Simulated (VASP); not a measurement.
# InSb (P1) in VASP: single point with PBE

Aim: the single point of InSb with PBE.

All numbers are computed with VASP 6.6.1; they aren't measurements. Logs are shortened: lines on timing, memory, paths and dates and some standing lists are left out, and cuts for length are marked.

### Step 1. The cell of the first run

The typed cell holds 16 atoms: a = 8.453 Å, b = 8.453 Å, c = 7.371 Å, α = 90.00°, β = 90.00°, γ = 120.00°.

### Step 2. Single point, PBE

Input file INCAR:

```
ALGO = Normal
EDIFF = 1E-7
ENCUT = 520
GGA = PE
ISIF = 2
ISMEAR = -1
LASPH = T
LCHARG = T
LELF = T
LREAL = Auto
LVHAR = T
LWAVE = F
NBANDS = 86
NELM = 100
PREC = Accurate
SIGMA = 0.086
```

Input file KPOINTS:

```
k-points
0
Gamma
  3 3 3
```

Input file POSCAR:

```
InSb
1.0
    8.4532474161      0.0000000000      0.0000000000
   -4.2266237080      7.3207270068      0.0000000000
    0.0000000000      0.0000000000      7.3709482320
In Sb
8 8
Direct
    0.0042872963      0.0018323317      0.0028567559
   -0.0103894779     -0.0166704755      0.5072508831
   -0.0039957652      0.4912234805     -0.0100985650
    0.0040324512      0.4990449714      0.5114626886
    0.5074839432     -0.0041247270      0.0027829527
    0.5016099446      0.0021544308      0.5005495743
    0.4887778576      0.4894916853     -0.0067486568
    0.5000113127      0.5125335225      0.4972673643
    0.1562992837      0.3286801977      0.2458590052
    0.3331552156      0.1765327404      0.7600228388
    0.1589059223      0.8273388687      0.2519955291
    0.3403912416      0.6752194141      0.7466535955
    0.6568159592      0.3355874352      0.2428146208
    0.8465300032      0.1650275989      0.7431137525
    0.6733643324      0.8445919366      0.2429740304
    0.8422540829      0.6701391809      0.7615472017
```

Potentials or basis: VASP PAW PBE potentials, release 64 (In_d, Sb).

Command:

```console
$ cat potpaw_PBE.64/In_d/POTCAR potpaw_PBE.64/Sb/POTCAR > POTCAR
$ mpirun -np 1 vasp_std > vasp.out
```

OUTCAR:

```text
EDIFF = 1E-7
   ENCUT = 520
   GGA = PE
   ISIF = 2
   ISMEAR = -1
   LASPH = T
   LREAL = Auto
   NELM = 100
   PREC = Accurate

 ion  position               nearest neighbor table
   1  0.004  0.002  0.003-   9 2.99  15 3.00  10 3.00  16 3.01  11 3.03  14 3.03   2 3.66   2 3.72

   2  0.990  0.983  0.507-  14 2.95  16 2.96  15 3.03  11 3.04  10 3.14   9 3.18   1 3.66   1 3.72

   3  0.996  0.491  0.990-  16 2.96  14 3.00   9 3.02  12 3.10  13 3.11  11 3.13   4 3.53   4 3.84

   4  0.004  0.499  0.511-  14 2.98  12 3.01  16 3.06   9 3.07  11 3.07  13 3.22   3 3.53   3 3.84

   5  0.507  0.996  0.003-  15 2.92  12 3.01  13 3.06  14 3.13  11 3.14  10 3.16   6 3.67   6 3.70

   6  0.502  0.002  0.501-  12 3.00  15 3.07  13 3.09  14 3.10  11 3.11  10 3.16   5 3.67   5 3.70

   7  0.489  0.489  0.993-  10 2.86  13 2.99  12 3.05   9 3.06  16 3.10  15 3.19   8 3.66   8 3.72

   8  0.500  0.513  0.497-  12 2.99  15 3.07  13 3.08   9 3.13  10 3.13  16 3.18   7 3.66   7 3.72

   9  0.156  0.329  0.246-   1 2.99   3 3.02   7 3.06   4 3.07   8 3.13   2 3.18
  10  0.333  0.177  0.760-   7 2.86   1 3.00   8 3.13   2 3.14   5 3.16   6 3.16
  11  0.159  0.827  0.252-   1 3.03   2 3.04   4 3.07   6 3.11   3 3.13   5 3.14
  12  0.340  0.675  0.747-   8 2.99   6 3.00   4 3.01   5 3.01   7 3.05   3 3.10
  13  0.657  0.336  0.243-   7 2.99   5 3.06   8 3.08   6 3.09   3 3.11   4 3.22
  14  0.847  0.165  0.743-   2 2.95   4 2.98   3 3.00   1 3.03   6 3.10   5 3.13
  15  0.673  0.845  0.243-   5 2.92   1 3.00   2 3.03   6 3.07   8 3.07   7 3.19
  16  0.842  0.670  0.762-   3 2.96   2 2.96   1 3.01   4 3.06   7 3.10   8 3.18

  LATTYP: Found a hexagonal cell.
 ALAT       =     8.4532474161
 C/A-ratio  =     0.8719664608

  Lattice vectors:

 A1 = (   8.4532474161,   0.0000000000,   0.0000000000)
 A2 = (  -4.2266237080,   7.3207270068,   0.0000000000)
 A3 = (   0.0000000000,   0.0000000000,   7.3709482320)

Analysis of symmetry for initial positions (statically):
=====================================================================
 Subroutine PRICEL returns:
 Original cell was already a primitive cell.

 Routine SETGRP: Setting up the symmetry group for a
 hexagonal supercell.

 Subroutine GETGRP returns: Found  1 space group operations
 (whereof  1 operations were pure point group operations)
 out of a pool of 24 trial point group operations.

The static configuration has the point symmetry C_1 .

Analysis of symmetry for dynamics (positions and initial velocities):
=====================================================================
 Subroutine PRICEL returns:
 Original cell was already a primitive cell.

 Routine SETGRP: Setting up the symmetry group for a
 hexagonal supercell.

 Subroutine GETGRP returns: Found  1 space group operations
 (whereof  1 operations were pure point group operations)
 out of a pool of 24 trial point group operations.

The dynamic configuration has the point symmetry C_1 .

 Subroutine INISYM returns: Found  1 space group operations
 (whereof  1 operations are pure point group operations),
 and found     1 'primitive' translations

----------------------------------------------------------------------------------------

                                     Primitive cell

  volume of cell :     456.1431

  direct lattice vectors                    reciprocal lattice vectors
     8.453247416  0.000000000  0.000000000     0.118297732  0.068299228  0.000000000
    -4.226623708  7.320727007  0.000000000     0.000000000  0.136598455  0.000000000
     0.000000000  0.000000000  7.370948232     0.000000000  0.000000000  0.135667755

  length of vectors
     8.453247416  8.453247416  7.370948232     0.136598455  0.136598455  0.135667755

  position of ions in fractional coordinates (direct lattice)
     0.004287296  0.001832332  0.002856756
     0.989610522  0.983329525  0.507250883
     0.996004235  0.491223480  0.989901435
     0.004032451  0.499044971  0.511462689
     0.507483943  0.995875273  0.002782953
     0.501609945  0.002154431  0.500549574
[... 8 lines left out ...]
     0.673364332  0.844591937  0.242974030
     0.842254083  0.670139181  0.761547202

  ion indices of the primitive-cell ions
   primitive index   ion index
                 1           1
                 2           2
                 3           3
                 4           4
                 5           5
                 6           6
[... 8 lines left out ...]
                15          15
                16          16

----------------------------------------------------------------------------------------

 KPOINTS: k-points

Automatic generation of k-mesh.
 Grid dimensions read from file:
 generate k-points for:    3    3    3

 Generating k-lattice:

  Cartesian coordinates                     Fractional coordinates (reciprocal lattice)
     0.039432577  0.022766409  0.000000000     0.333333333 -0.000000000  0.000000000
     0.000000000  0.045532818  0.000000000     0.000000000  0.333333333  0.000000000
     0.000000000  0.000000000  0.045222585     0.000000000  0.000000000  0.333333333

  Length of vectors
     0.045532818  0.045532818  0.045222585

  Shift w.r.t. Gamma in fractional coordinates (k-lattice)
     0.000000000  0.000000000  0.000000000

 Subroutine IBZKPT returns following result:
 ===========================================

 Found     14 irreducible k-points:

 Following reciprocal coordinates:
            Coordinates               Weight
  0.000000  0.000000  0.000000      1.000000
  0.333333 -0.000000  0.000000      2.000000
  0.000000  0.333333  0.000000      2.000000
 -0.333333  0.333333  0.000000      2.000000
  0.333333  0.333333  0.000000      2.000000
  0.000000  0.000000  0.333333      2.000000
  0.333333 -0.000000  0.333333      2.000000
  0.000000  0.333333  0.333333      2.000000
 -0.333333  0.333333  0.333333      2.000000
 -0.333333  0.000000  0.333333      2.000000
  0.000000 -0.333333  0.333333      2.000000
  0.333333 -0.333333  0.333333      2.000000
  0.333333  0.333333  0.333333      2.000000
 -0.333333 -0.333333  0.333333      2.000000
   k-points           NKPTS =     14   k-points in BZ     NKDIM =     14   number of bands    NBANDS=     86
   number of dos      NEDOS =    301   number of ions     NIONS =     16
   total plane-waves  NPLWV = 229376
   dimension x,y,z NGX =    64 NGY =   64 NGZ =   56
   dimension x,y,z NGXF=   128 NGYF=  128 NGZF=  112
   ions per type =               8   8
   NGX,Y,Z   is equivalent  to a cutoff of  12.59, 12.59, 12.63 a.u.
   NGXF,Y,Z  is equivalent  to a cutoff of  25.17, 25.17, 25.26 a.u.
 SYSTEM =  unknown system
   PREC   = accura    normal or accurate (medium, high low for compatibility)
   ISTART =      0    job   : 0-new  1-cont  2-samecut
   ICHARG =      2    charge: 1-file 2-atom 10-const
   ISPIN  =      1    spin polarized calculation?
   LNONCOLLINEAR =      F non collinear calculations
   LSORBIT =      F    spin-orbit coupling
   LASPH  =      T    aspherical Exc in radial PAW
   ENCUT  =  520.0 eV  38.22 Ry    6.18 a.u.  15.72 15.72 13.71*2*pi/ulx,y,z
   NELM   =    100;   NELMIN=  2; NELMDL= -5     # of ELM steps
   EDIFF  = 0.1E-06   stopping-criterion for ELM
   LREAL  =      T    real-space projection
   EDIFFG = 0.1E-05   stopping-criterion for IOM
   NSW    =      0    number of steps for IOM
   IBRION =     -1    ionic relax: 0-MD 1-quasi-New 2-CG
   NFREE  =      0    steps in history (QN), initial steepest desc. (CG)
   ISIF   =      2    stress and relaxation
   ISYM   =      2    0-nonsym 1-usesym 2-fastsym
   POTIM  = 0.5000    time-step for ionic-motion
   TEBEG  =    0.0;   TEEND  =   0.0 temperature during run
   PSTRESS=    0.0 pullay stress
   NELECT =     144.0000    total number of electrons
   NUPDOWN=      -1.0000    fix difference up-down
   EMIN   =  10.00;   EMAX   =-10.00  energy-range for DOS
   EFERMI =   0.00;   METHOD = LEGACY
   ISMEAR =    -1;   SIGMA  =   0.09  broadening in eV -4-tet -1-fermi 0-gaus
   EFERMI_NEDOS =   21; number of points for ismear=-14 and -15
   IALGO  =     38    algorithm
   IMIX   =      4    mixing-type and parameters
     AMIX     =   0.40;   BMIX     =  1.00
     AMIX_MAG =   1.60;   BMIX_MAG =  1.00
  volume/ion in A,a.u.               =      28.51       192.39
  Fermi-wavevector in a.u.,A,eV,Ry     =   1.114710  2.106497 16.906309  1.242579
  Thomas-Fermi vector in A             =   2.251308
   LORBIT       =      0    0 simple, 1 ext, 2 COOP (PROOUT), +10 PAW based schemes
   GGA     = PE    functional components
   LHFCALC =     F    Hartree Fock is set to
   AEXX    =    0.0000 exact exchange contribution
   IVDW    =     0    specifies the selected vdW correction
   LEPSILON=     F    determine dielectric tensor
   LRPA    =     F    only Hartree local field effects (RPA)
 non-spin polarized calculation
  energy-cutoff  :      520.00
  volume of cell :      456.14
 maximum number of plane-waves:     12315
   NGX = 31   NGY = 31   NGZ = 27

 number of electron     144.0000012 magnetization

 Free energy of the ion-electron system (eV)
  ---------------------------------------------------
  ext. energy  EPLUGINS =         0.00000000
  ---------------------------------------------------
  free energy    TOTEN  =       -52.96141455 eV

  energy without entropy =      -52.82904147  energy(sigma->0) =      -52.89522801

 E-fermi :   6.7232     XC(G=0):  -9.7781

 val. band max:        6.6843083875   @ k =   0.0000   0.0000   0.0000
 cond. band min:       6.7934759091   @ k =   0.3333   0.3333   0.0000
 fundamental gap:      0.1091675215
 Fermi energy:         6.7232332586

 k-point     1 :       0.0000    0.0000    0.0000
  band No.  band energies     occupation
      1      -7.7830      2.00000
      2      -7.7769      2.00000
      3      -7.7604      2.00000
      4      -7.6809      2.00000
      5      -7.6723      2.00000
      6      -7.6675      2.00000
[... 1207 lines left out ...]
     83      10.2159      0.00000
     84      10.3118      0.00000
 [bands above 84 left out]

------------------------ aborting loop because EDIFF is reached ----------------------------------------

  FORCE on cell =-STRESS in cart. coord.  units (eV):
  Direction    XX          YY          ZZ          XY          YZ          ZX
  --------------------------------------------------------------------------------------
  -------------------------------------------------------------------------------------
  Total        3.7931686      4.8780493      6.5021046     -1.0076003      0.2123799      0.1924814
  in kB       13.3232928     17.1338758     22.8382794     -3.5391396      0.7459725      0.6760803
  external PRESSURE =      17.7651493 kB  Pullay stress =       0.0000000 kB

 VOLUME and BASIS-vectors are now :
 -----------------------------------------------------------------------------
  energy-cutoff  :      520.00
  volume of cell :      456.14
      direct lattice vectors                 reciprocal lattice vectors
     8.453247416  0.000000000  0.000000000     0.118297732  0.068299228  0.000000000
    -4.226623708  7.320727007  0.000000000     0.000000000  0.136598455  0.000000000
     0.000000000  0.000000000  7.370948232     0.000000000  0.000000000  0.135667755

 POSITION                                       TOTAL-FORCE (eV/Angst)
 -----------------------------------------------------------------------------------
      0.02850      0.01341      0.02106         0.090266     -0.066790      0.050581
      4.20926      7.19869      3.73892         0.273245      0.229394     -0.243340
      6.34325      3.59611      7.29651         0.071613      0.063474      0.375344
     -2.07519      3.65337      3.76997        -0.198621      0.015388     -0.392834
      0.08070      7.29053      0.02051        -0.353007      0.253137     -0.181902
      4.23113      0.01577      3.68952        -0.137291      0.182276     -0.064306
[... 8 lines left out ...]
      2.12234      6.18303      1.79095         0.077501     -0.381687      0.104665
      4.28736      4.90591      5.61332        -0.308545     -0.253032     -0.108239
 -----------------------------------------------------------------------------------
    total drift:                               -0.035240     -0.027528     -0.001761

  FREE ENERGIE OF THE ION-ELECTRON SYSTEM (eV)
  ---------------------------------------------------
  free  energy   TOTEN  =       -52.9614145489 eV

  energy  without entropy=      -52.8290414701  energy(sigma->0) =      -52.89522801
```

Run time: 11 min. Hardware: 1 thread of Intel Xeon Platinum 8488C (Sapphire Rapids), shared host; peak memory 0.7 GiB.

Results:

- Free energy: -52.9614 eV
- Pressure: 1.8 GPa
- Largest force: 0.719 eV/Å
- Band gap on the k mesh: zero (bands 72 and 73 overlap by 1.12 eV)

Forces in eV/Å, atoms in the order of the input:
```
In   0.090 -0.067  0.051
In   0.273  0.229 -0.243
In   0.072  0.063  0.375
In  -0.199  0.015 -0.393
In  -0.353  0.253 -0.182
In  -0.137  0.182 -0.064
In  -0.038  0.538  0.306
In   0.143 -0.145 -0.071
Sb   0.098  0.136  0.192
Sb   0.237 -0.469 -0.491
Sb   0.217  0.005  0.021
Sb  -0.016 -0.031  0.161
Sb   0.261  0.007  0.258
Sb  -0.417 -0.084  0.083
Sb   0.078 -0.382  0.105
Sb  -0.309 -0.253 -0.108
```

Stress tensor (GPa, compression positive):
```
 1.33 -0.35  0.07
-0.35  1.71  0.07
 0.07  0.07  2.28
```

Levels at points of the mesh, in eV from the Fermi level:
```tsv
k point	band 68	band 69	band 70	band 71	band 72	band 73	band 74	band 75	band 76	band 77
(0.00, 0.00, 0.00)	0.19	0.39	0.41	0.45	0.67	0.70	1.06	1.09	1.22	1.35
```

Caveat: spin-orbit coupling is left out, which moves the levels of the heavy elements.

The gap in the log of VASP goes by the Fermi energy; the results here count the filled bands.